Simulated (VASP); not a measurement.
# HfSeS4 (F-43m) in VASP: single point with revPBE

Aim: the single point of HfSeS4 with revPBE.

Everything below comes from runs of VASP 6.6.1. Logs are shortened: lines on timing, memory, paths and dates and some standing lists are left out, and cuts for length are marked.

### Step 1. The cell of the first run

The structure is cubic, space group F-43m (No. 216). The conventional cell has a = 7.424 Å, b = 7.424 Å, c = 7.424 Å, α = 90.00°, β = 90.00°, γ = 90.00°. Within 4.0 Å of Hf (site symmetry -43m) lie 12 S at 3.07 Å and 4 Se at 3.21 Å. Se (site symmetry -43m) has 12 S at 3.08 Å and 4 Hf at 3.21 Å within 4.1 Å. Within 3.4 Å of S (site symmetry 3m) lie 6 S at 2.57 to 2.68 Å and 3 Hf at 3.07 Å and 3 Se at 3.08 Å.

### Step 2. Single point, revPBE

Contents of INCAR:

```
PREC = Accurate
ENCUT = 500
EDIFF = 1E-6
ISMEAR = 0
SIGMA = 0.1
LREAL = False
LASPH = True
NELM = 120
ALGO = Normal
ISIF = 2
LWAVE = False
LCHARG = False
GGA = RE
NBANDS = 29
GGA_COMPAT = False
```

Contents of KPOINTS:

```
Automatic mesh
0
Gamma
  10 10 10
```

Contents of POSCAR:

```
HfSeS4
1.0
    0.0000000000      3.7118212610      3.7118212610
    3.7118212610      0.0000000000      3.7118212610
    3.7118212610      3.7118212610      0.0000000000
Hf Se S
1 1 4
Direct
    0.2500000000      0.2500000000      0.2500000000
    0.0000000000      0.0000000000      0.0000000000
    0.6223813368      0.6223813368      0.1328559897
    0.6223813368      0.1328559897      0.6223813368
    0.1328559897      0.6223813368      0.6223813368
    0.6223813368      0.6223813368      0.6223813368
```

Potentials or basis: VASP PAW PBE potentials, release 64 (Hf_pv, Se, S).

Run with:

```bash
$ cat potpaw_PBE.64/Hf_pv/POTCAR potpaw_PBE.64/Se/POTCAR potpaw_PBE.64/S/POTCAR > POTCAR
$ mpirun -np 1 vasp_std > vasp.out
```

OUTCAR:

```text
PREC = Accurate
   ENCUT = 500
   EDIFF = 1E-6
   ISMEAR = 0
   LREAL = False
   LASPH = True
   NELM = 120
   ISIF = 2
   GGA = RE

 ion  position               nearest neighbor table
   1  0.250  0.250  0.250-   4 3.07   5 3.07   3 3.07   5 3.07   3 3.07   4 3.07   6 3.07   6 3.07
                             6 3.07   3 3.07   5 3.07   4 3.07   2 3.21   2 3.21   2 3.21   2 3.21
   2  0.000  0.000  0.000-   1 3.21   1 3.21   1 3.21   1 3.21
   3  0.622  0.622  0.133-   4 2.57   5 2.57   6 2.57   4 2.68   5 2.68   6 2.68   1 3.07   1 3.07
                             1 3.07
   4  0.622  0.133  0.622-   3 2.57   5 2.57   6 2.57   5 2.68   3 2.68   6 2.68   1 3.07   1 3.07
                             1 3.07
   5  0.133  0.622  0.622-   3 2.57   4 2.57   6 2.57   4 2.68   3 2.68   6 2.68   1 3.07   1 3.07
                             1 3.07
   6  0.622  0.622  0.622-   3 2.57   4 2.57   5 2.57   5 2.68   4 2.68   3 2.68   1 3.07   1 3.07
                             1 3.07

  LATTYP: Found a face centered cubic cell.
 ALAT       =     7.4236425220

  Lattice vectors:

 A1 = (   0.0000000000,   3.7118212610,   3.7118212610)
 A2 = (   3.7118212610,   0.0000000000,   3.7118212610)
 A3 = (   3.7118212610,   3.7118212610,   0.0000000000)

Analysis of symmetry for initial positions (statically):
=====================================================================
 Subroutine PRICEL returns:
 Original cell was already a primitive cell.

 Routine SETGRP: Setting up the symmetry group for a
 face centered cubic supercell.

 Subroutine GETGRP returns: Found 24 space group operations
 (whereof 24 operations were pure point group operations)
 out of a pool of 48 trial point group operations.

The static configuration has the point symmetry T_d .

Analysis of symmetry for dynamics (positions and initial velocities):
=====================================================================
 Subroutine PRICEL returns:
 Original cell was already a primitive cell.

 Routine SETGRP: Setting up the symmetry group for a
 face centered cubic supercell.

 Subroutine GETGRP returns: Found 24 space group operations
 (whereof 24 operations were pure point group operations)
 out of a pool of 48 trial point group operations.

The dynamic configuration has the point symmetry T_d .

 Subroutine INISYM returns: Found 24 space group operations
 (whereof 24 operations are pure point group operations),
 and found     1 'primitive' translations

----------------------------------------------------------------------------------------

                                     Primitive cell

  volume of cell :     102.2801

  direct lattice vectors                    reciprocal lattice vectors
     0.000000000  3.711821261  3.711821261    -0.134704762  0.134704762  0.134704762
     3.711821261  0.000000000  3.711821261     0.134704762 -0.134704762  0.134704762
     3.711821261  3.711821261  0.000000000     0.134704762  0.134704762 -0.134704762

  length of vectors
     5.249307968  5.249307968  5.249307968     0.233315492  0.233315492  0.233315492

  position of ions in fractional coordinates (direct lattice)
     0.250000000  0.250000000  0.250000000
     0.000000000  0.000000000  0.000000000
     0.622381337  0.622381337  0.132855990
     0.622381337  0.132855990  0.622381337
     0.132855990  0.622381337  0.622381337
     0.622381337  0.622381337  0.622381337

  ion indices of the primitive-cell ions
   primitive index   ion index
                 1           1
                 2           2
                 3           3
                 4           4
                 5           5
                 6           6

----------------------------------------------------------------------------------------

 KPOINTS: Automatic mesh

Automatic generation of k-mesh.
 Grid dimensions read from file:
 generate k-points for:   10   10   10

 Generating k-lattice:

  Cartesian coordinates                     Fractional coordinates (reciprocal lattice)
    -0.013470476  0.013470476  0.013470476     0.100000000  0.000000000  0.000000000
     0.013470476 -0.013470476  0.013470476     0.000000000  0.100000000  0.000000000
     0.013470476  0.013470476 -0.013470476     0.000000000  0.000000000  0.100000000

  Length of vectors
     0.023331549  0.023331549  0.023331549

  Shift w.r.t. Gamma in fractional coordinates (k-lattice)
     0.000000000  0.000000000  0.000000000

 Subroutine IBZKPT returns following result:
 ===========================================

 Found     47 irreducible k-points:

 Following reciprocal coordinates:
            Coordinates               Weight
  0.000000  0.000000  0.000000      1.000000
  0.100000  0.000000  0.000000      8.000000
  0.200000  0.000000  0.000000      8.000000
  0.300000  0.000000  0.000000      8.000000
  0.400000  0.000000  0.000000      8.000000
  0.500000  0.000000  0.000000      4.000000
[... 16 lines left out ...]
  0.300000  0.300000  0.000000      6.000000
  0.400000  0.300000  0.000000     24.000000
 [... further k-points ...]
   k-points           NKPTS =     47   k-points in BZ     NKDIM =     47   number of bands    NBANDS=     29
   number of dos      NEDOS =    301   number of ions     NIONS =      6
   total plane-waves  NPLWV =  64000
   dimension x,y,z NGX =    40 NGY =   40 NGZ =   40
   dimension x,y,z NGXF=    80 NGYF=   80 NGZF=   80
   ions per type =               1   1   4
   NGX,Y,Z   is equivalent  to a cutoff of  12.67, 12.67, 12.67 a.u.
   NGXF,Y,Z  is equivalent  to a cutoff of  25.34, 25.34, 25.34 a.u.
 SYSTEM =  unknown system
   PREC   = accura    normal or accurate (medium, high low for compatibility)
   ISTART =      0    job   : 0-new  1-cont  2-samecut
   ICHARG =      2    charge: 1-file 2-atom 10-const
   ISPIN  =      1    spin polarized calculation?
   LNONCOLLINEAR =      F non collinear calculations
   LSORBIT =      F    spin-orbit coupling
   LASPH  =      T    aspherical Exc in radial PAW
   ENCUT  =  500.0 eV  36.75 Ry    6.06 a.u.   9.57  9.57  9.57*2*pi/ulx,y,z
   NELM   =    120;   NELMIN=  2; NELMDL= -5     # of ELM steps
   EDIFF  = 0.1E-05   stopping-criterion for ELM
   LREAL  =      F    real-space projection
   EDIFFG = 0.1E-04   stopping-criterion for IOM
   NSW    =      0    number of steps for IOM
   IBRION =     -1    ionic relax: 0-MD 1-quasi-New 2-CG
   NFREE  =      0    steps in history (QN), initial steepest desc. (CG)
   ISIF   =      2    stress and relaxation
   ISYM   =      2    0-nonsym 1-usesym 2-fastsym
   POTIM  = 0.5000    time-step for ionic-motion
   TEBEG  =    0.0;   TEEND  =   0.0 temperature during run
   PSTRESS=    0.0 pullay stress
   NELECT =      40.0000    total number of electrons
   NUPDOWN=      -1.0000    fix difference up-down
   EMIN   =  10.00;   EMAX   =-10.00  energy-range for DOS
   EFERMI =   0.00;   METHOD = LEGACY
   ISMEAR =     0;   SIGMA  =   0.10  broadening in eV -4-tet -1-fermi 0-gaus
   EFERMI_NEDOS =   21; number of points for ismear=-14 and -15
   IALGO  =     38    algorithm
   IMIX   =      4    mixing-type and parameters
     AMIX     =   0.40;   BMIX     =  1.00
     AMIX_MAG =   1.60;   BMIX_MAG =  1.00
  volume/ion in A,a.u.               =      17.05       115.04
  Fermi-wavevector in a.u.,A,eV,Ry     =   1.197194  2.262368 19.500861  1.433273
  Thomas-Fermi vector in A             =   2.333115
   LORBIT       =      0    0 simple, 1 ext, 2 COOP (PROOUT), +10 PAW based schemes
   GGA     = RE    functional components
   LHFCALC =     F    Hartree Fock is set to
   AEXX    =    0.0000 exact exchange contribution
   IVDW    =     0    specifies the selected vdW correction
   LEPSILON=     F    determine dielectric tensor
   LRPA    =     F    only Hartree local field effects (RPA)
 non-spin polarized calculation
 Gauss-broadening in eV      SIGMA  =   0.10
  energy-cutoff  :      500.00
  volume of cell :      102.28
 maximum number of plane-waves:      2637
 NGX is ok and might be reduce to    40

 number of electron      39.9999996 magnetization

 Free energy of the ion-electron system (eV)
  ---------------------------------------------------
  ext. energy  EPLUGINS =         0.00000000
  ---------------------------------------------------
  free energy    TOTEN  =       -24.86659351 eV

  energy without entropy =      -24.84923103  energy(sigma->0) =      -24.85791227

 E-fermi :   7.5003     XC(G=0): -11.1699

 val. band max:        7.4988358705   @ k =  -0.3000   0.5000   0.2000
 cond. band min:       7.5160346664   @ k =  -0.1000   0.1000   0.0000
 fundamental gap:      0.0171987959
 Fermi energy:         7.5003474576

 k-point     1 :       0.0000    0.0000    0.0000
  band No.  band energies     occupation
      1     -25.0364      2.00000
      2     -25.0364      2.00000
      3     -25.0364      2.00000
      4      -9.5470      2.00000
      5      -4.5438      2.00000
      6      -4.5438      2.00000
[... 21 lines left out ...]
     28      10.2257      0.00000
     29      10.2257      0.00000

 k-point     2 :       0.1000    0.0000    0.0000
  band No.  band energies     occupation
      1     -25.0368      2.00000
      2     -25.0364      2.00000
      3     -25.0364      2.00000
      4      -9.4864      2.00000
      5      -4.9026      2.00000
      6      -4.5619      2.00000
[... 21 lines left out ...]
     28      10.3885      0.00000
     29      10.3885      0.00000

 k-point     3 :       0.2000    0.0000    0.0000
  band No.  band energies     occupation
      1     -25.0377      2.00000
      2     -25.0366      2.00000
      3     -25.0366      2.00000
      4      -9.3100      2.00000
      5      -5.5327      2.00000
      6      -4.6082      2.00000
[... 638 lines left out ...]
      5      -6.2833      2.00000
      6      -4.7939      2.00000
[... 21 lines left out ...]
     28      10.6801      0.00000
     29      10.6801      0.00000

 k-point    24 :       0.4000    0.3000    0.0000
  band No.  band energies     occupation
      1     -25.0393      2.00000
      2     -25.0375      2.00000
      3     -25.0374      2.00000
      4      -8.5971      2.00000
      5      -6.6621      2.00000
      6      -5.1775      2.00000
[... 21 lines left out ...]
     28      10.7519      0.00000
     29      10.8168      0.00000

 [... further k-points ...]

------------------------ aborting loop because EDIFF is reached ----------------------------------------

  FORCE on cell =-STRESS in cart. coord.  units (eV):
  Direction    XX          YY          ZZ          XY          YZ          ZX
  --------------------------------------------------------------------------------------
  -------------------------------------------------------------------------------------
  Total        0.6451665      0.6451665      0.6451665     -0.0000000      0.0000000      0.0000000
  in kB       10.1062776     10.1062776     10.1062776     -0.0000000      0.0000000      0.0000000
  external PRESSURE =      10.1062776 kB  Pullay stress =       0.0000000 kB

 VOLUME and BASIS-vectors are now :
 -----------------------------------------------------------------------------
  energy-cutoff  :      500.00
  volume of cell :      102.28
      direct lattice vectors                 reciprocal lattice vectors
     0.000000000  3.711821261  3.711821261    -0.134704762  0.134704762  0.134704762
     3.711821261  0.000000000  3.711821261     0.134704762 -0.134704762  0.134704762
     3.711821261  3.711821261  0.000000000     0.134704762  0.134704762 -0.134704762

 POSITION                                       TOTAL-FORCE (eV/Angst)
 -----------------------------------------------------------------------------------
      1.85591      1.85591      1.85591        -0.000000     -0.000000     -0.000000
      0.00000      0.00000      0.00000        -0.000000     -0.000000     -0.000000
      2.80331      2.80331      4.62034         0.007169      0.007169     -0.007169
      2.80331      4.62034      2.80331         0.007169     -0.007169      0.007169
      4.62034      2.80331      2.80331        -0.007169      0.007169      0.007169
      4.62034      4.62034      4.62034        -0.007169     -0.007169     -0.007169
 -----------------------------------------------------------------------------------
    total drift:                               -0.000000     -0.000000     -0.000000

  FREE ENERGIE OF THE ION-ELECTRON SYSTEM (eV)
  ---------------------------------------------------
  free  energy   TOTEN  =       -24.8665935080 eV

  energy  without entropy=      -24.8492310275  energy(sigma->0) =      -24.85791227
```

It took 3 min on 1 thread of Intel Xeon 8481C, shared host; peak memory 0.32 GiB.

Results:

```yaml
Free_energy: -24.8666 eV
Pressure: 1.0 GPa
Largest_force: 0.012 eV/Å
Band_gap_on_the_k_mesh: zero (bands 20 and 21 overlap by 1.94 eV)
```

Forces in eV/Å, atoms in the order of the input:
```
Hf   0.000  0.000  0.000
Se   0.000  0.000  0.000
S    0.007  0.007 -0.007
S    0.007 -0.007  0.007
S   -0.007  0.007  0.007
S   -0.007 -0.007 -0.007
```

Levels at points of the mesh, in eV from the Fermi level:
| k point | band 16 | band 17 | band 18 | band 19 | band 20 | band 21 | band 22 | band 23 | band 24 | band 25 |
| --- | --- | --- | --- | --- | --- | --- | --- | --- | --- | --- |
| (0.00, 0.00, 0.00) | -2.07 | -2.07 | 0.59 | 1.08 | 1.08 | 1.08 | 2.15 | 2.15 | 2.15 | 2.58 |
| (0.50, 0.00, 0.00) | -2.87 | -2.87 | -1.04 | -0.16 | -0.16 | 1.03 | 1.16 | 1.40 | 1.40 | 2.34 |
| (0.50, 0.50, 0.00) | -3.22 | -2.85 | -2.80 | -1.05 | -0.86 | -0.86 | 1.76 | 1.76 | 1.83 | 2.11 |

Caveat: the PAW data sets were made with another functional, which shifts forces and pressure a little; spin-orbit coupling is left out, which moves the levels of the heavy elements.
